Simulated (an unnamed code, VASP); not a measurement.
**Au: VASP beside the unnamed code**

```
Au
1.0
     2.90000    0.00000    0.00000
    -1.45000    2.51147    0.00000
     0.00000    0.00000    4.88000
Au
2
Cartesian
  0.0000 1.6743 3.6600
  1.4500 0.8372 1.2200
```

Alike in both runs: task electric field gradients; functional PBE; k mesh 17 × 17 × 9; occupations fermi-dirac, width 0.02 eV; no spin polarisation.

```csv
,VASP,unnamed code
version,VASP 6.6.1,unnamed code
potentials or method,"VASP PAW PBE potentials, release 64 (Au_sv_GW)","plane-wave PAW, scalar-relativistic"
plane-wave cutoff (eV),400,420
valence electrons in the cell,38,38
```

The unnamed code gave:

```
size of Vzz on the site where it differs most (V/Å²) : 8.1
```

**Question.** Estimate VASP's values.

**Answer.** Size of Vzz on the site where it differs most (V/Å²): 14.4.

Spin-orbit coupling is off throughout.

Cost of the runs:

|  | VASP | unnamed code |
| --- | --- | --- |
| wall time | not given | 8.8 s |
| run on | 1 core | 1 thread |
| processor | Intel Xeon Platinum 8259CL (Skylake/Cascade Lake) | Arm Neoverse V1 |
| launch command | `mpirun -np 1 vasp_std > vasp.out` | `dft run input.yaml --threads 1 --pin off --max-ram 3072MiB --backend cpu --events-out ev --progress --plain --runs-dir out` |

Each run was timed once on a host shared with other jobs, which can slow it. A run may also have computed things that aren't shown. The unnamed code was a development build.
